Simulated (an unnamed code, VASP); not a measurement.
# Cu14Ge in VASP and in the unnamed code

```
CELL_PARAMETERS angstrom
3.79594 2.19158 0.00000
-3.79594 2.19158 0.00000
0.00000 0.00000 20.26502
ATOMIC_POSITIONS crystal
Cu 0.00044 0.00000 0.29431
Cu 0.33289 0.66622 0.29431
Cu 0.66667 0.33378 0.29431
Cu 0.33300 0.00000 0.39522
Cu 0.66667 0.66633 0.39522
Cu 0.00034 0.33367 0.39522
Cu 0.00000 0.66667 0.50000
Cu 0.33333 0.33333 0.50000
Cu 0.00034 0.00000 0.60477
Cu 0.33300 0.66633 0.60477
Cu 0.66667 0.33367 0.60477
Cu 0.33289 0.00000 0.70569
Cu 0.66667 0.66622 0.70569
Cu 0.00044 0.33378 0.70569
Ge 0.66667 0.00000 0.50000
```

Alike in both runs: functional r2SCAN; k mesh 9 × 9 × 1; occupations methfessel-paxton of order 1, width 0.1 eV; no spin polarisation.

The unnamed code relaxed the structure, and its values are those at the end. VASP's run is a single point on that final structure, the one shown.

```csv
,VASP,unnamed code
version,VASP 6.6.1,unnamed code
potentials or method,"VASP PAW PBE potentials, release 64 (Cu, Ge_d)","scalar-relativistic, plane waves, PAW"
plane-wave cutoff (eV),580,500
valence electrons in the cell,168,280
```

```csv
,VASP,unnamed code,unnamed code less VASP
gap on the k mesh at the Fermi level (eV),none,none,-
rms of the force components (eV/Å),0.007,0.000,-0.0068
```

VASP's potentials were made for PBE, not for r2SCAN. A gap of «none» marks a metal or a gap that the smearing closes. VASP's potentials hold 168 valence electrons a cell and the unnamed code's 280, so a difference there can come from the potentials and not from the codes. The unnamed code's warnings: vacuum density over bound, xc potential rough in thin density.

Time and hardware:

|  | VASP | unnamed code |
| --- | --- | --- |
| wall time | not given | 106 s |
| run on | 1 core | 4 threads |
| processor | Intel Xeon 8259CL | Intel Xeon 6975P-C (Granite Rapids) |
| launch command | `mpirun -np 1 vasp_std > vasp.out` | `dft run input.yaml --threads 4 --pin off --max-ram 10240MiB --backend cpu --events-out ev --progress --plain --runs-dir out` |

Each time is that of a single run on a shared host, so it is rough. The unnamed code's time covers its whole relaxation, of 3 steps. The unnamed code was a development build. These times show the scale of the cost.
